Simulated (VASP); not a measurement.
Crystal: Pr2B.

```
Pr B
1.0
     0.00000    3.49679    3.70743
     3.17410    0.00000    3.70743
     3.17410    3.49679    0.00000
Pr B
2 1
Direct
  0.76786 0.76786 0.23214
  0.23214 0.23214 0.76786
  0.50000 0.50000 0.50000
```

The cell was generated, and may not be a known phase.

* Program: VASP 6.6.1
* Task: relaxation of cell and atoms
* Functional: PBE
* Potentials or basis: VASP PAW PBE potentials, release 64 (Pr_3, B), 4f in core
* Cutoff: 500 eV
* k mesh: 5 × 5 × 5
* Occupations: gaussian, width 0.2 eV
* Spin: no spin polarisation

At the start: pressure 14.1 GPa; volume 27.43 Å³/atom.

Q: How do energy, volume and symmetry change on relaxing?

A: Over 31 steps the energy falls by 1709.2 meV/atom and the volume is 24.73 Å³/atom (-9.8 %); space group Fmmm (No. 69, to 0.1 Å) before, I4/mmm (No. 139, to 0.1 Å).

The path:
| step | energy change (eV) | largest force (eV/Å) | pressure (GPa) | volume (Å³) |
| --- | --- | --- | --- | --- |
| 1 | 0.0000 | 6.8998 | 14.06 | 82.30 |
| 2 | -2.2656 | 0.0374 | -9.36 | 111.25 |
| 3 | -2.8513 | 1.0823 | -5.49 | 99.27 |
| 4 | -2.8521 | 1.1478 | -5.25 | 98.86 |
| 5 | -2.8513 | 1.2059 | -5.03 | 98.50 |
| 6 | -3.3995 | 1.3390 | -4.21 | 87.17 |
| 7 | -3.9391 | 0.9440 | 14.31 | 58.04 |
| 8 | -4.0503 | 1.3792 | 1.71 | 69.48 |
| 9 | -4.0961 | 1.3339 | 4.53 | 65.62 |
| 10 | -4.3754 | 0.5348 | 3.13 | 64.07 |
| 11 | -4.4512 | 0.5452 | 7.30 | 61.37 |
| 12 | -4.6758 | 0.6578 | -0.53 | 68.84 |
| 13 | -4.6804 | 0.7432 | -1.18 | 69.83 |
| 14 | -4.6788 | 0.8710 | -2.35 | 71.81 |
| 15 | -4.6816 | 0.7901 | -1.59 | 70.48 |
| 16 | -4.7701 | 0.6132 | -1.46 | 71.59 |
| 17 | -4.9695 | 0.0995 | -0.41 | 74.39 |
| 18 | -4.4073 | 2.2766 | 6.69 | 77.65 |
| 19 | -4.9704 | 0.7180 | 0.97 | 75.31 |
| 20 | -4.9738 | 0.6343 | 0.82 | 75.15 |
| 21 | -5.0063 | 0.6374 | -0.19 | 77.49 |
| 22 | -5.0066 | 0.6469 | -0.39 | 78.00 |
| 23 | -5.0444 | 0.4829 | -0.53 | 77.35 |
| 24 | -5.0954 | 0.1684 | -0.84 | 75.38 |
| 25 | -5.0959 | 0.0839 | -0.83 | 75.61 |
| 26 | -5.1080 | 0.0705 | 0.53 | 73.52 |
| 27 | -5.1081 | 0.0690 | 0.68 | 73.32 |
| 28 | -5.1198 | 0.1101 | 0.41 | 73.50 |
| 29 | -5.1237 | 0.1592 | 0.19 | 73.65 |
| 30 | -5.1238 | 0.1509 | 0.22 | 73.63 |
| 31 | -5.1277 | 0.0408 | 0.01 | 74.20 |

Final structure:
```yaml
crystal:
  lattice:
    - [0.00000, 2.35924, 6.65205]
    - [2.36411, 0.00000, 6.65205]
    - [2.36411, 2.35924, 0.00000]
  atoms:
    - { symbol: Pr, position: [0.87803, 0.87803, 0.12197] }
    - { symbol: Pr, position: [0.12197, 0.12197, 0.87803] }
    - { symbol: B, position: [0.50000, 0.50000, 0.50000] }
```

Caveat: a cell axis changed by over 15 % at a fixed basis, so the end point is rough; the relaxation stopped at a loose force limit of 0.08 eV/Å, so its end isn't a converged minimum.

The PBE cell relaxation behind this (3 atoms in its input) took 18 min on one MPI rank of Intel Xeon Platinum 8488C (Sapphire Rapids). The command was `mpirun -np 1 vasp_std > vasp.out`. The host was shared, so the time is rough.
